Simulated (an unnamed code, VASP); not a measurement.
# Two plane-wave programs on Se

The input INCAR:

```
PREC     = Accurate       # precision mode
ENCUT    = 400            # plane-wave cutoff, eV
EDIFF    = 1E-6           # SCF threshold, eV
ISMEAR   = -1             # smearing method
SIGMA    = 0.1            # smearing width, eV
LREAL    = F              # projectors in reciprocal space
LASPH    = T              # aspherical terms in the spheres
NELM     = 200            # most SCF steps
ALGO     = Normal         # electronic algorithm
ISIF     = 2              # what is computed and relaxed
LWAVE    = F              # write WAVECAR
LCHARG   = F              # write CHGCAR
ISPIN    = 2              # spin polarisation
MAGMOM   = 2              # initial moments
LORBIT   = 11             # projections on sites
GGA      = PE             # functional
NBANDS   = 13             # bands
GGA_COMPAT= F
```

File KPOINTS:

```
Automatic mesh
0
Gamma
  1 1 1
```

The input POSCAR:

```
Se
1.0
    8.0000000000      0.0000000000      0.0000000000
    0.0000000000      8.6000000000      0.0000000000
    0.0000000000      0.0000000000      9.1000000000
Se
1
Direct
    0.2100000000      0.4400000000      0.5900000000
```

Input for the unnamed code:

```yaml
crystal:
  lattice:
    - [8, 0, 0]
    - [0, 8.6, 0]
    - [0, 0, 9.1]
  atoms:
    - { symbol: Se, position: [0.21, 0.44, 0.59], spin: 2 }
hamiltonian:
  xc: pbe
  pseudopotentials: { kind: paw, source: dft, level: accurate }
magnetization:
  spin_polarized: true
kpoints:
  mp_grid: { grid: [1, 1, 1], shift: [0, 0, 0] }
scf:
  occupations: { method: fermi_dirac }
```

Alike in both runs: task single point; functional PBE; k mesh 1 × 1 × 1; collinear spin.

```csv
,VASP,unnamed code
version,VASP 6.6.1,unnamed-code development build
potentials or method,"VASP PAW PBE potentials, release 64 (Se)",scalar-relativistic
plane-wave cutoff (eV),400,580
occupations,"fermi-dirac, width 0.1 eV",fermi-dirac
```

```tsv
	VASP	unnamed code	unnamed code less VASP
net moment per atom (μB)	2.00	2.00	0.000
size of the moment on the site where the two differ most (μB)	1.11	2.00	+0.894
```

Site moments also hang on the region over which each program counts them. The unnamed code's warnings: open shared shell at semilocal close.
